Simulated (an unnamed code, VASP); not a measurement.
## Two plane-wave programs on AlVC4N4

```
Al V C N
1.0
     5.78739    0.00000    0.00000
     0.00000    5.78739    0.00000
     0.00000    0.00000    5.78739
Al V C N
1 1 4 4
Cartesian
  2.8937 2.8937 2.8937
  0.0000 0.0000 0.0000
  1.1460 1.1460 1.1460
  1.1460 4.6414 4.6414
  4.6414 1.1460 4.6414
  4.6414 4.6414 1.1460
  1.8315 1.8315 1.8315
  1.8315 3.9559 3.9559
  3.9559 1.8315 3.9559
  3.9559 3.9559 1.8315
```

Alike in both runs: functional PBE; k mesh 4 × 4 × 4; occupations gaussian, width 0.1 eV; collinear spin.

The unnamed code relaxed the structure, and its values are those at the end. VASP's run is a single point on that final structure, the one shown.

```csv
,VASP,unnamed code
version,VASP 6.6.1,unnamed code
potentials or method,"VASP PAW PBE potentials, release 64 (Al, V_sv, C, N)","scalar-relativistic, plane waves, PAW"
plane-wave cutoff (eV),520,420
valence electrons in the cell,52,52
```

|  | VASP | unnamed code | unnamed code less VASP |
| --- | --- | --- | --- |
| gap on the k mesh at the Fermi level (eV) | 0.12 | 0.12 | -0.001 |
| least direct gap on the mesh (eV) | 0.39 | 0.39 | -0.001 |
| pressure (GPa) | 0.2 | 0.0 | -0.27 |
| rms of the force components (eV/Å) | 0.145 | 0.013 | -0.1319 |
| net moment per atom (μB) | 0.00 | 0.00 | 0.000 |

One of these differences is far larger than is usual between the two programs; its cause wasn't traced. With one functional, cell and mesh, what is left measures potentials, basis and numerics. The unnamed code's warnings: seeded moment not kept.

Noted on VASP's run: the standard files for N, O and F lose accuracy on very short bonds.

Cost of the runs:

|  | unnamed code | VASP |
| --- | --- | --- |
| wall time | 55 s | not given |
| run on | 1 thread | 1 core |
| processor | Intel Xeon Platinum 8581C (Emerald Rapids) | Intel Xeon 6975P-C (Granite Rapids) |
| launch command | `dft run input.yaml --threads 1 --pin off --max-ram 2560MiB --backend cpu --events-out ev --progress --plain --runs-dir out` | `mpirun -np 1 vasp_std > vasp.out` |

Each time is that of a single run on a shared host, so it is rough. The unnamed code's time covers its whole relaxation, of 5 steps. The unnamed code was a development build.
